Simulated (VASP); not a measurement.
# CoSi (zincblende type) (F-43m) in VASP: notebook

CoSi (zincblende type) is run at these levels: PBE; tasks: relaxation of cell and atoms.

Everything below comes from runs of VASP 6.6.1. Logs are shortened: lines on timing, memory, paths and dates and some standing lists are left out, and cuts for length are marked.

**1. The cell of the first run**

Symmetry: F-43m, No. 216, cubic system. The conventional cell has a = 4.455 Å, b = 4.455 Å, c = 4.455 Å, α = 90.00°, β = 90.00°, γ = 90.00°. Co (site symmetry -43m) has 4 Si at 1.93 Å within 2.6 Å. Si (site symmetry -43m) has 4 Co at 1.93 Å within 2.6 Å.

**2. Relaxation of cell and atoms, PBE, target pressure 68 GPa, at which the enthalpy is minimised**

INCAR reads:

```
SYSTEM = CoSi
PREC     = Accurate       ! precision mode
ENCUT    = 600            ! plane-wave cutoff, eV
EDIFF    = 1E-6           ! SCF threshold, eV
ISMEAR   = -1             ! smearing method
SIGMA    = 0.08           ! smearing width, eV
LREAL    = .FALSE.        ! projectors in reciprocal space
LASPH    = .TRUE.         ! aspherical terms in the spheres
NELM     = 80             ! most SCF steps
ALGO     = Normal         ! electronic algorithm
ISIF     = 3              ! what is computed and relaxed
LWAVE    = .FALSE.        ! write WAVECAR
LCHARG   = .FALSE.        ! write CHGCAR
GGA      = PE             ! functional
IBRION   = 2              ! ionic algorithm
NSW      = 60             ! ionic steps
EDIFFG   = -0.005         ! ionic threshold
PSTRESS  = 680.0
```

KPOINTS reads:

```
regular mesh
0
G
  14 14 14
  0 0 0
```

POSCAR reads:

```
CoSi
1.0
    0.0000000000      2.2273259035      2.2273259035
    2.2273259035      0.0000000000      2.2273259035
    2.2273259035      2.2273259035      0.0000000000
Co Si
1 1
Direct
    0.0000000000      0.0000000000      0.0000000000
    0.2500000000      0.2500000000      0.2500000000
```

Potentials or basis: VASP PAW PBE potentials, release 64 (Co, Si).

Run with:

```sh
$ cat potpaw_PBE.64/Co/POTCAR potpaw_PBE.64/Si/POTCAR > POTCAR
$ mpirun -np 1 vasp_std > vasp.out
```

OUTCAR:

```text
SYSTEM = CoSi
   PREC = Accurate
   ENCUT = 600
   EDIFF = 1E-6
   ISMEAR = -1
   LREAL = .FALSE.
   LASPH = .TRUE.
   NELM = 80
   ISIF = 3
   GGA = PE
   IBRION = 2
   NSW = 60
   EDIFFG = -0.005
   PSTRESS = 680.0

 ion  position               nearest neighbor table
   1  0.000  0.000  0.000-   2 1.93   2 1.93   2 1.93   2 1.93
   2  0.250  0.250  0.250-   1 1.93   1 1.93   1 1.93   1 1.93

  LATTYP: Found a face centered cubic cell.
 ALAT       =     4.4546518070

  Lattice vectors:

 A1 = (   0.0000000000,   2.2273259035,   2.2273259035)
 A2 = (   2.2273259035,   0.0000000000,   2.2273259035)
 A3 = (   2.2273259035,   2.2273259035,   0.0000000000)

Analysis of symmetry for initial positions (statically):
=====================================================================
 Subroutine PRICEL returns:
 Original cell was already a primitive cell.

 Routine SETGRP: Setting up the symmetry group for a
 face centered cubic supercell.

 Subroutine GETGRP returns: Found 24 space group operations
 (whereof 24 operations were pure point group operations)
 out of a pool of 48 trial point group operations.

The static configuration has the point symmetry T_d .

Analysis of symmetry for dynamics (positions and initial velocities):
=====================================================================
 Subroutine PRICEL returns:
 Original cell was already a primitive cell.

 Routine SETGRP: Setting up the symmetry group for a
 face centered cubic supercell.

 Subroutine GETGRP returns: Found 24 space group operations
 (whereof 24 operations were pure point group operations)
 out of a pool of 48 trial point group operations.

The dynamic configuration has the point symmetry T_d .

 Subroutine INISYM returns: Found 24 space group operations
 (whereof 24 operations are pure point group operations),
 and found     1 'primitive' translations

----------------------------------------------------------------------------------------

                                     Primitive cell

  volume of cell :      22.0994

  direct lattice vectors                    reciprocal lattice vectors
     0.000000000  2.227325904  2.227325904    -0.224484436  0.224484436  0.224484436
     2.227325904  0.000000000  2.227325904     0.224484436 -0.224484436  0.224484436
     2.227325904  2.227325904  0.000000000     0.224484436  0.224484436 -0.224484436

  length of vectors
     3.149914501  3.149914501  3.149914501     0.388818449  0.388818449  0.388818449

[... 97 lines left out ...]
   IALGO  =     38    algorithm
   IMIX   =      4    mixing-type and parameters
     AMIX     =   0.40;   BMIX     =  1.00
     AMIX_MAG =   1.60;   BMIX_MAG =  1.00
  volume/ion in A,a.u.               =      11.05        74.57
  Fermi-wavevector in a.u.,A,eV,Ry     =   1.371710  2.592155 25.600549  1.881587
  Thomas-Fermi vector in A             =   2.497382
   LORBIT       =      0    0 simple, 1 ext, 2 COOP (PROOUT), +10 PAW based schemes
   GGA     = PE    functional components
   LHFCALC =     F    Hartree Fock is set to
   AEXX    =    0.0000 exact exchange contribution
   IVDW    =     0    specifies the selected vdW correction
   LEPSILON=     F    determine dielectric tensor
   LRPA    =     F    only Hartree local field effects (RPA)
 conjugate gradient relaxation of ions
 non-spin polarized calculation
  energy-cutoff  :      600.00
  volume of cell :       22.10
 maximum number of plane-waves:       754
 NGX is ok and might be reduce to    28
   NGX = 13   NGY = 13   NGZ = 13

--------------------------------------- Ionic step        1  -------------------------------------------

 number of electron      12.9999999 magnetization

 Free energy of the ion-electron system (eV)
  ---------------------------------------------------
  ext. energy  EPLUGINS =         0.00000000
  ---------------------------------------------------
  free energy    TOTEN  =        -9.36648475 eV

  energy without entropy =       -9.35341266  energy(sigma->0) =       -9.35994870

------------------------ aborting loop because EDIFF is reached ----------------------------------------

  FORCE on cell =-STRESS in cart. coord.  units (eV):
  Direction    XX          YY          ZZ          XY          YZ          ZX
  --------------------------------------------------------------------------------------
  -------------------------------------------------------------------------------------
  Total       13.5704822     13.5704822     13.5704822      0.0000000      0.0000000      0.0000000
  in kB      983.8402004    983.8402004    983.8402004      0.0000000      0.0000000      0.0000000
  external PRESSURE =     303.8402004 kB  Pullay stress =     680.0000000 kB
[... 63 lines left out ...]
--------------------------------------- Ionic step        3  -------------------------------------------

 number of electron      13.0000003 magnetization

 E-fermi :   9.9157     XC(G=0): -12.0470

 val. band max:        9.8493131580   @ k =  -0.3571   0.0714   0.0000
 cond. band min:       9.9891469519   @ k =  -0.2857   0.2143   0.0714
 fundamental gap:      0.1398337939
 Fermi energy:         9.9157472496

 k-point     1 :       0.0000    0.0000    0.0000
  band No.  band energies     occupation
      1      -1.9443      2.00000
      2       6.5847      2.00000
      3       6.5847      2.00000
      4       6.5847      2.00000
      5       8.1782      2.00000
      6       8.1782      2.00000
      7      18.4689      0.00000
      8      18.4689      0.00000
      9      18.4689      0.00000
     10      19.2378      0.00000
[... 332 lines left out ...]
  energy  without entropy=      -10.3277164331  energy(sigma->0) =      -10.33490731

  enthalpy is  TOTEN    =        -0.1446364543 eV   P V=       10.1974617313

[... ionic steps 4 to 16 ...]

--------------------------------------- Ionic step       17  -------------------------------------------

 number of electron      13.0000003 magnetization

------------------------ aborting loop because EDIFF is reached ----------------------------------------
[... 71 lines left out ...]
--------------------------------------- Ionic step       19  -------------------------------------------

 number of electron      13.0000003 magnetization

 Free energy of the ion-electron system (eV)
  ---------------------------------------------------
  ext. energy  EPLUGINS =         0.00000000
  ---------------------------------------------------
  free energy    TOTEN  =       -10.27491698 eV

  energy without entropy =      -10.26065490  energy(sigma->0) =      -10.26778594

 E-fermi :  10.0133     XC(G=0): -12.0805

 val. band max:        9.9460464274   @ k =  -0.3571   0.0714   0.0000
 cond. band min:      10.0867709202   @ k =  -0.2857   0.2143   0.0714
 fundamental gap:      0.1407244928
 Fermi energy:        10.0132884744

 k-point     1 :       0.0000    0.0000    0.0000
  band No.  band energies     occupation
      1      -1.8952      2.00000
      2       6.6552      2.00000
      3       6.6552      2.00000
      4       6.6552      2.00000
      5       8.2550      2.00000
      6       8.2550      2.00000
      7      18.5927      0.00000
      8      18.5927      0.00000
      9      18.5927      0.00000
     10      19.3971      0.00000
[... 332 lines left out ...]
  energy  without entropy=      -10.2606549030  energy(sigma->0) =      -10.26778594

  enthalpy is  TOTEN    =        -0.1457919206 eV   P V=       10.1291250591

 reached required accuracy - stopping structural energy minimisation
```

Run time: 7.3 min. Hardware: 1 thread of Intel Xeon Platinum 8175M at 2.50GHz (Skylake/Cascade Lake), shared host; peak memory 0.2 GiB.

What came out:

```yaml
Free_energy: -10.2749 eV
Relaxed_volume: 11.93 Å³/atom
Relaxed_cell: a = 3.232 Å, b = 3.232 Å, c = 3.232 Å, α = 60.00°, β = 60.00°, γ = 60.00°
Space_group_after_relaxing_to_0.1_Å: F-43m (No. 216)
Energy_change_on_relaxing_the_run_minimises_the_enthalpy: -454.2 meV/atom
Ionic_steps: 19
Pressure_after_relaxing: 68.0 GPa
Band_gap_on_the_k_mesh: zero (an odd number of electrons rules out a gap without spin polarisation)
```

Step by step:
```tsv
step	energy change (eV)	largest force (eV/Å)	pressure (GPa)	volume (Å³)
1	0.0000	0.0000	98.38	22.10
2	-2.2243	0.0000	14.99	29.50
3	-0.9756	0.0000	65.68	24.03
4	-0.9125	0.0000	67.92	23.88
5	-0.8970	0.0000	68.37	23.84
6	-0.8975	0.0000	68.41	23.84
7	-0.8988	0.0000	68.38	23.84
8	-0.8988	0.0000	68.32	23.84
9	-0.8989	0.0000	68.33	23.84
10	-0.8989	0.0000	68.31	23.84
11	-0.8990	0.0000	68.25	23.84
12	-0.8993	0.0000	68.14	23.84
13	-0.8997	0.0000	68.35	23.85
14	-0.9007	0.0000	68.31	23.85
15	-0.9025	0.0000	68.26	23.85
16	-0.9062	0.0000	68.20	23.86
17	-0.9135	0.0000	67.88	23.88
18	-0.9107	0.0000	67.91	23.87
19	-0.9084	0.0000	68.00	23.87
```

Final structure:
```yaml
crystal:
  lattice:
    - [0.00000, 2.28515, 2.28515]
    - [2.28515, 0.00000, 2.28515]
    - [2.28515, 2.28515, 0.00000]
  atoms:
    - { symbol: Co, position: [0.00000, 0.00000, 0.00000] }
    - { symbol: Si, position: [0.25000, 0.25000, 0.25000] }
```

Levels at points of the mesh, in eV from the Fermi level:
```tsv
k point	band 2	band 3	band 4	band 5	band 6	band 7	band 8	band 9	band 10
(0.00, 0.00, 0.00)	-3.36	-3.36	-3.36	-1.76	-1.76	8.58	8.58	8.58	9.38
(0.50, 0.00, 0.00)	-5.62	-3.13	-3.13	-1.44	-1.44	-0.83	5.46	5.46	9.34
(0.50, 0.50, 0.00)	-5.79	-2.75	-1.88	-1.88	-1.10	-0.14	1.23	1.23	7.03
```

Caveat: the cell is relaxed towards a set pressure, so the run minimises the enthalpy, not the energy; the run has no spin polarisation. Spin polarisation is off, so any magnetic state and its effect on volume and gap are missing.

**3. Relaxation of cell and atoms, PBE, target pressure 68 GPa, at which the enthalpy is minimised**

This run uses another cell than the first one, of 11.92 Å³/atom.

INCAR reads:

```
SYSTEM = CoSi
PREC = Accurate
ENCUT = 600
EDIFF = 1E-6
ISMEAR = -1
SIGMA = 0.08
LREAL = .False.
LASPH = .True.
NELM = 80
ALGO = Normal
ISIF = 3
LWAVE = .False.
LCHARG = .False.
GGA = PE
IBRION = 2
NSW = 32
EDIFFG = -0.005
PSTRESS = 680.0
```

KPOINTS reads:

```
Automatic mesh
0
Gamma
  14 14 14
  0 0 0
```

POSCAR reads:

```
CoSi
1.0
    0.0000000000      2.2842375166      2.2842375166
    2.2842375166      0.0000000000      2.2842375166
    2.2842375166      2.2842375166      0.0000000000
Co Si
1 1
Direct
    0.0000000000      0.0000000000      0.0000000000
    0.2500000000      0.2500000000      0.2500000000
```

Potentials or basis: VASP PAW PBE potentials, release 64 (Co, Si).

Run with:

```sh
$ cat potpaw_PBE.64/Co/POTCAR potpaw_PBE.64/Si/POTCAR > POTCAR
$ mpirun -np 1 vasp_std > vasp.out
```

It took 97 s on 1 thread of Intel Xeon Platinum 8175M at 2.50GHz (Skylake/Cascade Lake), shared host; peak memory 0.19 GiB.

Results (log left out):

- Free energy: -10.2756 eV
- Relaxed volume: 11.93 Å³/atom
- Relaxed cell: a = 3.232 Å, b = 3.232 Å, c = 3.232 Å, α = 60.00°, β = 60.00°, γ = 60.00°
- Space group after relaxing (to 0.1 Å): F-43m (No. 216)
- Energy change on relaxing (the run minimises the enthalpy): -6.1 meV/atom
- Ionic steps: 3
- Pressure after relaxing: 68.0 GPa
- Band gap on the k mesh: zero (an odd number of electrons rules out a gap without spin polarisation)

Step by step:
| step | energy change (eV) | largest force (eV/Å) | pressure (GPa) | volume (Å³) |
| --- | --- | --- | --- | --- |
| 1 | 0.0000 | 0.0000 | 68.40 | 23.84 |
| 2 | -0.0435 | 0.0000 | 66.93 | 23.94 |
| 3 | -0.0122 | 0.0000 | 68.02 | 23.87 |

Final structure:
```
CELL_PARAMETERS angstrom
0.00000 2.28515 2.28515
2.28515 0.00000 2.28515
2.28515 2.28515 0.00000
ATOMIC_POSITIONS crystal
Co 0.00000 0.00000 0.00000
Si 0.25000 0.25000 0.25000
```

Levels at points of the mesh, in eV from the Fermi level:
| k point | band 2 | band 3 | band 4 | band 5 | band 6 | band 7 | band 8 | band 9 | band 10 |
| --- | --- | --- | --- | --- | --- | --- | --- | --- | --- |
| (0.00, 0.00, 0.00) | -3.36 | -3.36 | -3.36 | -1.76 | -1.76 | 8.58 | 8.58 | 8.58 | 9.38 |
| (0.50, 0.00, 0.00) | -5.62 | -3.13 | -3.13 | -1.44 | -1.44 | -0.83 | 5.46 | 5.46 | 9.34 |
| (0.50, 0.50, 0.00) | -5.79 | -2.75 | -1.88 | -1.88 | -1.10 | -0.14 | 1.23 | 1.23 | 7.03 |

Caveat: the cell is relaxed towards a set pressure, so the run minimises the enthalpy, not the energy; the run has no spin polarisation.
